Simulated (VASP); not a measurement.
Crystal: MoS2.

```xyz
6
Lattice="3.2119 0.0000 0.0000 -1.6059 2.7815 0.0000 0.0000 0.0000 12.2510" Properties=species:S:1:pos:R:3 pbc="T T T"
Mo    0.0000    1.8544    3.0627
Mo    1.6059    0.9272    9.1882
S     0.0000    1.8544    7.5746
S     1.6059    0.9272    1.4491
S     0.0000    1.8544   10.8018
S     1.6059    0.9272    4.6764
```

| Property | Result |
| --- | --- |
| Program | VASP 6.6.1 |
| Task | relaxation of shape and atoms at fixed volume |
| Functional | PBEsol |
| Potentials or basis | VASP PAW PBE potentials, release 64 (Mo_sv, S) |
| Cutoff | 500 eV |
| k mesh | 8 × 8 × 2 |
| Occupations | gaussian, width 0.05 eV |
| Spin | collinear spin |
| Starting moments | [0.05, 0.05, 0.0, 0.0, 0.0, 0.0] μB |

At the start: pressure -10.4 GPa; volume 18.24 Å³/atom.

**Question.** Where does the relaxation end?

**Answer.** Over 8 steps the energy falls by 52.4 meV/atom; space group P6_3/mmc (No. 194, to 0.1 Å) before and after; moment 0.00 μB per cell.

Step by step:
| step | energy change (eV) | largest force (eV/Å) | pressure (GPa) | volume (Å³) |
| --- | --- | --- | --- | --- |
| 1 | 0.0000 | 1.3779 | -10.39 | 109.45 |
| 2 | -0.1872 | 0.0911 | -4.70 | 109.45 |
| 3 | -0.1874 | 0.1364 | -4.89 | 109.45 |
| 4 | -0.2734 | 0.0322 | -2.82 | 109.45 |
| 5 | -0.3127 | 0.1203 | 0.44 | 109.45 |
| 6 | -0.3131 | 0.1081 | 0.15 | 109.45 |
| 7 | -0.3133 | 0.0914 | -0.70 | 109.45 |
| 8 | -0.3143 | 0.0013 | -0.30 | 109.45 |

Final structure:
```
Mo S
1.0
     3.14419    0.00000    0.00000
    -1.57209    2.72294    0.00000
     0.00000    0.00000   12.78397
Mo S
2 4
Direct
  0.33333 0.66667 0.25000
  0.66667 0.33333 0.75000
  0.33333 0.66667 0.62809
  0.66667 0.33333 0.12809
  0.33333 0.66667 0.87191
  0.66667 0.33333 0.37191
```

Caveat: the PAW data sets were made with another functional, which shifts forces and pressure a little; this functional lacks dispersion, which binds layers or chains, so the pressure and a relaxed spacing across them are unreliable.

Run time: the PBEsol cell relaxation behind this (6 atoms in its input) took 17 min (wall time) on one MPI rank of virtual AMD Turin. The command was `mpirun -np 1 vasp_std > vasp.out`. The host was shared with other jobs, which can slow a run.
